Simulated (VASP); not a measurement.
Input of a VASP 6.6.1 run:

Contents of INCAR:

```
PREC = Accurate
ENCUT = 520
EDIFF = 1E-6
ISMEAR = 0
SIGMA = 0.1
LREAL = F
LASPH = T
NELM = 120
ALGO = Normal
ISIF = 2
LWAVE = F
LCHARG = T
LDIPOL = T
IDIPOL = 3
DIPOL = 0.5 0.5 0.500
GGA = PS
LELF = T
LVHAR = T
LVACPOTAV = T
NBANDS = 26
GGA_COMPAT = F
NELMDL = -8
```

File KPOINTS:

```
Automatic mesh
0
Gamma
  12 12 1
```

File POSCAR:

```
C
1.0
    2.4562275093     -0.0000000029      0.0000000000
   -1.2281137522      2.1271554220      0.0000000000
    0.0000000000      0.0000000000     62.8665390026
C
8
Direct
    0.0000000000      0.0000000000      0.1431604180
    0.6666666667      0.3333333333      0.1431629780
    0.0000000000      0.0000000000      0.4729475998
    0.3333333333      0.6666666667      0.4729450398
    0.0000000000      0.0000000000      0.5270524002
    0.6666666667      0.3333333333      0.5270549602
    0.0000000000      0.0000000000      0.8568395820
    0.3333333333      0.6666666667      0.8568370220
```

Potentials or basis: VASP PAW PBE potentials, release 64 (C).

Command:

```sh
$ cat potpaw_PBE.64/C/POTCAR > POTCAR
$ mpirun -np 1 vasp_std > vasp.out
```

Q: Estimate the largest force.

A: 0.022 eV/Å.

Q: Estimate the band gap on the k mesh.

A: Zero (filled and empty bands touch).

Forces on the atoms (eV/Å):
```
C    0.000  0.000  0.003
C    0.000  0.000 -0.003
C    0.000  0.000 -0.004
C    0.000  0.000 -0.022
C    0.000  0.000  0.004
C    0.000  0.000  0.022
C    0.000  0.000 -0.003
C    0.000  0.000  0.003
```

Caveat: the PAW data sets were made with another functional, which shifts forces and pressure a little.

Time and hardware: the PBEsol single point behind this (8 atoms in its input) took 4.5 min of wall time on one MPI rank of Intel Xeon 8481C. The host was shared with other jobs.
